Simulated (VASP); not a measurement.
Here is a VASP 6.6.1 calculation.

File INCAR:

```
ALGO = Normal
EDIFF = 1E-6
ENCUT = 520
GGA = PE
GGA_COMPAT = False
ISIF = 2
ISMEAR = -1
LASPH = True
LCHARG = False
LREAL = Auto
LWAVE = False
NBANDS = 88
NELM = 120
PREC = Accurate
SIGMA = 0.01
```

KPOINTS

```
k-points
0
Gamma
  1 1 1
```

File POSCAR:

```
Si15SnC15
1.0
   -4.3797050000      4.3797050000     -4.3797050000
    4.3797050000      4.3797050000      4.3797050000
    4.3797050000     -4.3797050000     -4.3797050000
Si Sn C
15 1 15
Direct
   -0.0019122292     -0.0017624475      0.7435092090
   -0.0185876674      0.2503224532      0.5001677054
   -0.0004403265      0.5025066757      0.2455595754
    0.0008022230      0.7439909766     -0.0005933048
    0.2502102311     -0.0184216745      0.5000356188
    0.2467439017      0.5039402197      0.0007685449
    0.2557334341      0.7570698255      0.7577634795
    0.5023979926     -0.0001887113      0.2456013590
    0.5037918079      0.2469749675      0.0007765363
    0.5200232664      0.5202220241      0.7644490896
    0.5035170177      0.7475218080      0.5024927478
    0.7438857183      0.0009835137     -0.0006955948
    0.7568910463      0.2558616391      0.7577409894
    0.7474327609      0.5037056149      0.5024733401
    0.7551168401      0.7552690193      0.2568048533
    0.2546114407      0.2547390749      0.2962829688
    0.0043270038      0.2509295717      0.7505335405
    0.0051841391      0.5038453503      0.5015351491
   -0.0001331140      0.7558929197      0.2523345750
    0.2507626655      0.0044739315      0.7504640153
   -0.0210336084     -0.0209147648     -0.0178688976
    0.2509381340      0.5202437150      0.2544952229
    0.2528316405      0.7547469521      0.0014854882
    0.5037755968      0.0052725012      0.5014793234
    0.5201281821      0.2512237696      0.2545470528
    0.4966911013      0.4968824384     -0.0045827287
    0.4959813503      0.7484976728      0.7476240980
    0.7558482820      0.0001379088      0.2522965588
    0.7545556150      0.2529574480      0.0014254385
    0.7482831606      0.4961596729      0.7475637058
    0.7496644180      0.7498294976      0.4983118726
```

Potentials or basis: VASP PAW PBE potentials, release 64 (Si, Sn_d, C).

Run with:

```sh
$ cat potpaw_PBE.64/Si/POTCAR potpaw_PBE.64/Sn_d/POTCAR potpaw_PBE.64/C/POTCAR > POTCAR
$ mpirun -np 1 vasp_gam > vasp.out
```

Problem. Estimate the largest force.

Solution. 0.019 eV/Å.

Problem. Estimate the pressure.

Solution. 4.0 GPa.

Stress tensor (GPa, compression positive):
```
 4.57  1.89  1.38
 1.89  2.83 -1.90
 1.38 -1.90  4.59
```

Caveat: the k points lie up to 1.01 Å⁻¹ apart.

The PBE single point behind this (31 atoms in its input) took 2.5 min on one MPI rank of Intel Xeon 8259CL. The host was shared, so the time is rough.
